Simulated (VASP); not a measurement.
# ZrZnN (P-6m2) in VASP: a series of runs

Runs on ZrZnN. Level: PBE. Tasks: single point, relaxation of cell and atoms.

Program: VASP 6.6.1. These are calculated values, not measurements. Logs are shortened: lines on timing, memory, paths and dates and some standing lists are left out, and cuts for length are marked.

### Step 1. The cell of the first run

The structure is hexagonal, space group P-6m2 (No. 187). The conventional cell has a = 3.571 Å, b = 3.571 Å, c = 5.873 Å, α = 90.00°, β = 90.00°, γ = 120.00°. Within 2.7 Å of Zr (site symmetry -6m2) lie 3 N at 2.06 Å. Within 3.9 Å of Zn (site symmetry -6m2) lie 2 Zr at 2.94 Å and 6 Zn at 3.57 Å and 6 N at 3.59 Å. N (site symmetry -6m2) has 3 Zr at 2.06 Å within 2.7 Å.

The cell was generated, and may not be a known phase.

### Step 2. Single point, PBE

Input file INCAR:

```
SYSTEM = ZrZnN
PREC = Accurate
ENCUT = 520
EDIFF = 1E-6
ISMEAR = 0
SIGMA = 0.1
LREAL = .FALSE.
LASPH = .TRUE.
NELM = 60
ALGO = Normal
ISIF = 2
LWAVE = .FALSE.
LCHARG = .FALSE.
GGA = PE
NBANDS = 22
```

Input file KPOINTS:

```
regular mesh
0
G
  18 18 8
  0 0 0
```

Input file POSCAR:

```
ZrZnN
1.0
    3.5707282330      0.0000000000      0.0000000000
   -1.7853641165      3.0923413598      0.0000000000
    0.0000000000      0.0000000000      5.8732517065
Zr Zn N
1 1 1
Direct
    0.3333333333      0.6666666667      0.5000000000
    0.3333333333      0.6666666667      0.0000000000
    0.0000000000      0.0000000000      0.5000000000
```

Potentials or basis: VASP PAW PBE potentials, release 64 (Zr_sv, Zn, N).

Started as:

```console
$ cat potpaw_PBE.64/Zr_sv/POTCAR potpaw_PBE.64/Zn/POTCAR potpaw_PBE.64/N/POTCAR > POTCAR
$ mpirun -np 1 vasp_std > vasp.out
```

OUTCAR:

```text
SYSTEM = ZrZnN
   PREC = Accurate
   ENCUT = 520
   EDIFF = 1E-6
   ISMEAR = 0
   LREAL = .FALSE.
   LASPH = .TRUE.
   NELM = 60
   ISIF = 2
   GGA = PE

 ion  position               nearest neighbor table
   1  0.333  0.667  0.500-   3 2.06   3 2.06   3 2.06   2 2.94   2 2.94
   2  0.333  0.667  0.000-   1 2.94   1 2.94
   3  0.000  0.000  0.500-   1 2.06   1 2.06   1 2.06

  LATTYP: Found a hexagonal cell.
 ALAT       =     3.5707282330
 C/A-ratio  =     1.6448330210

  Lattice vectors:

 A1 = (   3.5707282330,   0.0000000000,   0.0000000000)
 A2 = (  -1.7853641165,   3.0923413598,   0.0000000000)
 A3 = (   0.0000000000,   0.0000000000,   5.8732517065)

Analysis of symmetry for initial positions (statically):
=====================================================================
 Subroutine PRICEL returns:
 Original cell was already a primitive cell.

 Routine SETGRP: Setting up the symmetry group for a
 hexagonal supercell.

 Subroutine GETGRP returns: Found 12 space group operations
 (whereof 12 operations were pure point group operations)
 out of a pool of 24 trial point group operations.

The static configuration has the point symmetry D_3h.

Analysis of symmetry for dynamics (positions and initial velocities):
=====================================================================
 Subroutine PRICEL returns:
 Original cell was already a primitive cell.

 Routine SETGRP: Setting up the symmetry group for a
 hexagonal supercell.

 Subroutine GETGRP returns: Found 12 space group operations
 (whereof 12 operations were pure point group operations)
 out of a pool of 24 trial point group operations.

The dynamic configuration has the point symmetry D_3h.

 Subroutine INISYM returns: Found 12 space group operations
 (whereof 12 operations are pure point group operations),
 and found     1 'primitive' translations

----------------------------------------------------------------------------------------

                                     Primitive cell

  volume of cell :      64.8519

  direct lattice vectors                    reciprocal lattice vectors
     3.570728233  0.000000000  0.000000000     0.280054917  0.161689782  0.000000000
    -1.785364117  3.092341360  0.000000000     0.000000000  0.323379564  0.000000000
     0.000000000  0.000000000  5.873251706     0.000000000  0.000000000  0.170263433

  length of vectors
     3.570728233  3.570728233  5.873251706     0.323379564  0.323379564  0.170263433

  position of ions in fractional coordinates (direct lattice)
     0.333333333  0.666666667  0.500000000
     0.333333333  0.666666667  0.000000000
     0.000000000  0.000000000  0.500000000

  ion indices of the primitive-cell ions
   primitive index   ion index
                 1           1
                 2           2
                 3           3

----------------------------------------------------------------------------------------

 KPOINTS: regular mesh

Automatic generation of k-mesh.
 Grid dimensions read from file:
 generate k-points for:   18   18    8

 Generating k-lattice:

  Cartesian coordinates                     Fractional coordinates (reciprocal lattice)
     0.015558607  0.008982766  0.000000000     0.055555556  0.000000000  0.000000000
     0.000000000  0.017965531  0.000000000     0.000000000  0.055555556  0.000000000
     0.000000000  0.000000000  0.021282929     0.000000000  0.000000000  0.125000000

  Length of vectors
     0.017965531  0.017965531  0.021282929

  Shift w.r.t. Gamma in fractional coordinates (k-lattice)
     0.000000000  0.000000000  0.000000000

 Subroutine IBZKPT returns following result:
 ===========================================

 Found    185 irreducible k-points:

 Following reciprocal coordinates:
            Coordinates               Weight
  0.000000  0.000000  0.000000      1.000000
  0.055556  0.000000  0.000000      6.000000
  0.111111  0.000000  0.000000      6.000000
  0.166667  0.000000  0.000000      6.000000
  0.222222  0.000000  0.000000      6.000000
  0.277778  0.000000  0.000000      6.000000
[... 16 lines left out ...]
  0.333333  0.111111  0.000000     12.000000
  0.388889  0.111111  0.000000     12.000000
 [... further k-points ...]
   k-points           NKPTS =    185   k-points in BZ     NKDIM =    185   number of bands    NBANDS=     22
   number of dos      NEDOS =    301   number of ions     NIONS =      3
   total plane-waves  NPLWV =  37632
   dimension x,y,z NGX =    28 NGY =   28 NGZ =   48
   dimension x,y,z NGXF=    56 NGYF=   56 NGZF=   96
   ions per type =               1   1   1
   NGX,Y,Z   is equivalent  to a cutoff of  13.04, 13.04, 13.59 a.u.
   NGXF,Y,Z  is equivalent  to a cutoff of  26.07, 26.07, 27.17 a.u.
 SYSTEM =  ZrZnN
   PREC   = accura    normal or accurate (medium, high low for compatibility)
   ISTART =      0    job   : 0-new  1-cont  2-samecut
   ICHARG =      2    charge: 1-file 2-atom 10-const
   ISPIN  =      1    spin polarized calculation?
   LNONCOLLINEAR =      F non collinear calculations
   LSORBIT =      F    spin-orbit coupling
   LASPH  =      T    aspherical Exc in radial PAW
   ENCUT  =  520.0 eV  38.22 Ry    6.18 a.u.   6.64  6.64 10.92*2*pi/ulx,y,z
   NELM   =     60;   NELMIN=  2; NELMDL= -5     # of ELM steps
   EDIFF  = 0.1E-05   stopping-criterion for ELM
   LREAL  =      F    real-space projection
   EDIFFG = 0.1E-04   stopping-criterion for IOM
   NSW    =      0    number of steps for IOM
   IBRION =     -1    ionic relax: 0-MD 1-quasi-New 2-CG
   NFREE  =      0    steps in history (QN), initial steepest desc. (CG)
   ISIF   =      2    stress and relaxation
   ISYM   =      2    0-nonsym 1-usesym 2-fastsym
   POTIM  = 0.5000    time-step for ionic-motion
   TEBEG  =    0.0;   TEEND  =   0.0 temperature during run
   PSTRESS=    0.0 pullay stress
   NELECT =      29.0000    total number of electrons
   NUPDOWN=      -1.0000    fix difference up-down
   EMIN   =  10.00;   EMAX   =-10.00  energy-range for DOS
   EFERMI =   0.00;   METHOD = LEGACY
   ISMEAR =     0;   SIGMA  =   0.10  broadening in eV -4-tet -1-fermi 0-gaus
   EFERMI_NEDOS =   21; number of points for ismear=-14 and -15
   IALGO  =     38    algorithm
   IMIX   =      4    mixing-type and parameters
     AMIX     =   0.40;   BMIX     =  1.00
     AMIX_MAG =   1.60;   BMIX_MAG =  1.00
  volume/ion in A,a.u.               =      21.62       145.88
  Fermi-wavevector in a.u.,A,eV,Ry     =   1.251891  2.365731 21.323477  1.567231
  Thomas-Fermi vector in A             =   2.385817
   LORBIT       =      0    0 simple, 1 ext, 2 COOP (PROOUT), +10 PAW based schemes
   GGA     = PE    functional components
   LHFCALC =     F    Hartree Fock is set to
   AEXX    =    0.0000 exact exchange contribution
   IVDW    =     0    specifies the selected vdW correction
   LEPSILON=     F    determine dielectric tensor
   LRPA    =     F    only Hartree local field effects (RPA)
 non-spin polarized calculation
 Gauss-broadening in eV      SIGMA  =   0.10
  energy-cutoff  :      520.00
  volume of cell :       64.85
 maximum number of plane-waves:      1786
 NGX is ok and might be reduce to    28

 number of electron      28.9999987 magnetization

 Free energy of the ion-electron system (eV)
  ---------------------------------------------------
  ext. energy  EPLUGINS =         0.00000000
  ---------------------------------------------------
  free energy    TOTEN  =       -19.30089009 eV

  energy without entropy =      -19.29278821  energy(sigma->0) =      -19.29683915

 E-fermi :   3.7554     XC(G=0):  -9.3730

 val. band max:        3.7548192688   @ k =   0.1111   0.0000   0.2500
 cond. band min:       3.7564836245   @ k =   0.3333   0.3333   0.5000
 fundamental gap:      0.0016643557
 Fermi energy:         3.7554254602

 k-point     1 :       0.0000    0.0000    0.0000
  band No.  band energies     occupation
      1     -45.5052      2.00000
      2     -23.6132      2.00000
      3     -23.4735      2.00000
      4     -23.4735      2.00000
      5     -10.7433      2.00000
      6      -3.3966      2.00000
[... 14 lines left out ...]
     21      11.5835      0.00000
     22      12.5567      0.00000

 k-point     2 :       0.0556    0.0000    0.0000
  band No.  band energies     occupation
      1     -45.5042      2.00000
      2     -23.6119      2.00000
      3     -23.4896      2.00000
      4     -23.4767      2.00000
      5     -10.7086      2.00000
      6      -3.3947      2.00000
[... 14 lines left out ...]
     21      11.4652      0.00000
     22      12.2825      0.00000

 k-point     3 :       0.1111    0.0000    0.0000
  band No.  band energies     occupation
      1     -45.5012      2.00000
      2     -23.6080      2.00000
      3     -23.5354      2.00000
      4     -23.4859      2.00000
      5     -10.6092      2.00000
      6      -3.3896      2.00000
[... 14 lines left out ...]
     21      11.1433      0.00000
     22      11.6809      0.00000

 k-point     4 :       0.1667    0.0000    0.0000
  band No.  band energies     occupation
      1     -45.4967      2.00000
      2     -23.6047      2.00000
      3     -23.6020      2.00000
      4     -23.5000      2.00000
      5     -10.4600      2.00000
      6      -3.3824      2.00000
[... 14 lines left out ...]
     21      10.6870      0.00000
     22      10.9504      0.00000

 k-point     5 :       0.2222    0.0000    0.0000
  band No.  band energies     occupation
      1     -45.4912      2.00000
      2     -23.6881      2.00000
      3     -23.5947      2.00000
      4     -23.5172      2.00000
      5     -10.2822      2.00000
      6      -3.3746      2.00000
[... 417 lines left out ...]
 k-point    22 :       0.2778    0.1111    0.0000
  band No.  band energies     occupation
      1     -45.4783      2.00000
      2     -23.8566      2.00000
      3     -23.5776      2.00000
      4     -23.5776      2.00000
      5      -9.8836      2.00000
      6      -3.3574      2.00000
[... 14 lines left out ...]
     21       9.0300      0.00000
     22       9.6457      0.00000

 k-point    23 :       0.3333    0.1111    0.0000
  band No.  band energies     occupation
      1     -45.4740      2.00000
      2     -23.9127      2.00000
      3     -23.5949      2.00000
      4     -23.5720      2.00000
      5      -9.7614      2.00000
      6      -3.3538      2.00000
[... 14 lines left out ...]
     21       8.7435      0.00000
     22       9.2563      0.00000

 k-point    24 :       0.3889    0.1111    0.0000
  band No.  band energies     occupation
      1     -45.4712      2.00000
      2     -23.9489      2.00000
      3     -23.6062      2.00000
      4     -23.5683      2.00000
      5      -9.6841      2.00000
      6      -3.3521      2.00000
[... 14 lines left out ...]
     21       8.5247      0.00000
     22       9.0484      0.00000

 [... further k-points ...]

------------------------ aborting loop because EDIFF is reached ----------------------------------------

  FORCE on cell =-STRESS in cart. coord.  units (eV):
  Direction    XX          YY          ZZ          XY          YZ          ZX
  --------------------------------------------------------------------------------------
  -------------------------------------------------------------------------------------
  Total        0.0590998      0.0590998     -0.0086080      0.0000000     -0.0000000      0.0000000
  in kB        1.4600714      1.4600714     -0.2126611      0.0000000     -0.0000000      0.0000000
  external PRESSURE =       0.9024939 kB  Pullay stress =       0.0000000 kB

 VOLUME and BASIS-vectors are now :
 -----------------------------------------------------------------------------
  energy-cutoff  :      520.00
  volume of cell :       64.85
      direct lattice vectors                 reciprocal lattice vectors
     3.570728233  0.000000000  0.000000000     0.280054917  0.161689782  0.000000000
    -1.785364117  3.092341360  0.000000000     0.000000000  0.323379564  0.000000000
     0.000000000  0.000000000  5.873251706     0.000000000  0.000000000  0.170263433

 POSITION                                       TOTAL-FORCE (eV/Angst)
 -----------------------------------------------------------------------------------
     -0.00000      2.06156      2.93663        -0.000000      0.000000      0.000000
     -0.00000      2.06156      0.00000         0.000000      0.000000      0.000000
      0.00000      0.00000      2.93663        -0.000000      0.000000      0.000000
 -----------------------------------------------------------------------------------
    total drift:                               -0.000003      0.000001     -0.000000

  FREE ENERGIE OF THE ION-ELECTRON SYSTEM (eV)
  ---------------------------------------------------
  free  energy   TOTEN  =       -19.3008900916 eV

  energy  without entropy=      -19.2927882144  energy(sigma->0) =      -19.29683915
```

It took 6.4 min on 1 thread of AMD EPYC 7R13, shared host; peak memory 0.4 GiB.

Results:

| Item | Value |
| --- | --- |
| Free energy | -19.3009 eV |
| Pressure | 0.1 GPa |
| Band gap on the k mesh | zero (an odd number of electrons rules out a gap without spin polarisation) |

Levels at points of the mesh, in eV from the Fermi level:
```tsv
k point	band 11	band 12	band 13	band 14	band 15	band 16	band 17	band 18	band 19	band 20
(0.00, 0.00, 0.00)	-5.54	-4.93	-4.93	-3.27	2.00	2.27	2.27	2.77	3.43	7.83
(0.50, 0.00, 0.00)	-4.36	-3.75	-2.85	-2.72	-0.19	1.68	1.79	1.98	3.94	4.21
(0.00, 0.00, 0.50)	-5.53	-4.94	-4.94	-1.95	-1.70	2.12	2.12	3.03	8.21	8.21
(0.50, 0.00, 0.50)	-4.29	-4.09	-2.71	-2.10	-0.49	0.64	1.42	1.64	3.60	4.31
```

### Step 3. Relaxation of cell and atoms, PBE

This run uses another cell than the first one, of 21.84 Å³/atom.

Input file INCAR:

```
PREC     = Accurate       # precision mode
ENCUT    = 600            # plane-wave cutoff, eV
EDIFF    = 1E-6           # SCF threshold, eV
ISMEAR   = 0              # smearing method
SIGMA    = 0.1            # smearing width, eV
LREAL    = False          # projectors in reciprocal space
LASPH    = True           # aspherical terms in the spheres
NELM     = 100            # most SCF steps
ALGO     = Normal         # electronic algorithm
ISIF     = 3              # what is computed and relaxed
LWAVE    = False          # write WAVECAR
LCHARG   = False          # write CHGCAR
GGA      = PE             # functional
IBRION   = 2              # ionic algorithm
NSW      = 100            # ionic steps
EDIFFG   = -0.01          # ionic threshold
```

Input file KPOINTS:

```
Automatic mesh
0
Gamma
  18 18 8
```

Input file POSCAR:

```
ZrZnN
1.0
    3.5599430192      0.0000000000      0.0000000000
   -1.7799715096      3.0830010907      0.0000000000
    0.0000000000      0.0000000000      5.9701118497
Zr Zn N
1 1 1
Direct
    0.3333333333      0.6666666667      0.5000000000
    0.3333333333      0.6666666667      0.0000000000
    0.0000000000      0.0000000000      0.5000000000
```

Potentials or basis: VASP PAW PBE potentials, release 64 (Zr_sv, Zn, N).

Started as:

```console
$ cat potpaw_PBE.64/Zr_sv/POTCAR potpaw_PBE.64/Zn/POTCAR potpaw_PBE.64/N/POTCAR > POTCAR
$ mpirun -np 1 vasp_std > vasp.out
```

It took 18 min on 1 thread of AMD EPYC 7R13, shared host; peak memory 0.44 GiB.

It converged, with:

```
Free energy                           : -19.3024 eV
Relaxed volume                        : 21.62 Å³/atom
Relaxed cell                          : a = 3.572 Å, b = 3.572 Å, c = 5.869 Å, α = 90.00°, β = 90.00°, γ = 120.00°
Space group after relaxing (to 0.1 Å) : P-6m2 (No. 187)
Energy gained by relaxing             : 1.8 meV/atom
Ionic steps                           : 5
Pressure after relaxing               : 0.0 GPa
Band gap on the k mesh                : zero (an odd number of electrons rules out a gap without spin polarisation)
```

Step by step:
```tsv
step	energy change (eV)	largest force (eV/Å)	pressure (GPa)	volume (Å³)
1	0.0000	0.0000	0.16	65.52
2	-0.0032	0.0000	-0.73	65.72
3	-0.0032	0.0000	-0.63	65.70
4	-0.0052	0.0000	-0.11	64.99
5	-0.0053	0.0000	-0.02	64.86
```

Final structure:
```
Zr Zn N
1.0
     3.57214    0.00000    0.00000
    -1.78607    3.09357    0.00000
     0.00000    0.00000    5.86937
Zr Zn N
1 1 1
Direct
  0.33333 0.66667 0.50000
  0.33333 0.66667 0.00000
  0.00000 0.00000 0.50000
```

Levels at points of the mesh, in eV from the Fermi level:
```csv
k point,band 11,band 12,band 13,band 14,band 15,band 16,band 17,band 18
"(0.00, 0.00, 0.00)",-5.54,-4.93,-4.93,-3.27,2.01,2.27,2.27,2.77
"(0.50, 0.00, 0.00)",-4.36,-3.75,-2.85,-2.72,-0.19,1.68,1.79,1.98
"(0.00, 0.00, 0.50)",-5.53,-4.93,-4.93,-1.95,-1.69,2.12,2.12,3.03
"(0.50, 0.00, 0.50)",-4.29,-4.09,-2.71,-2.11,-0.50,0.65,1.41,1.64
```
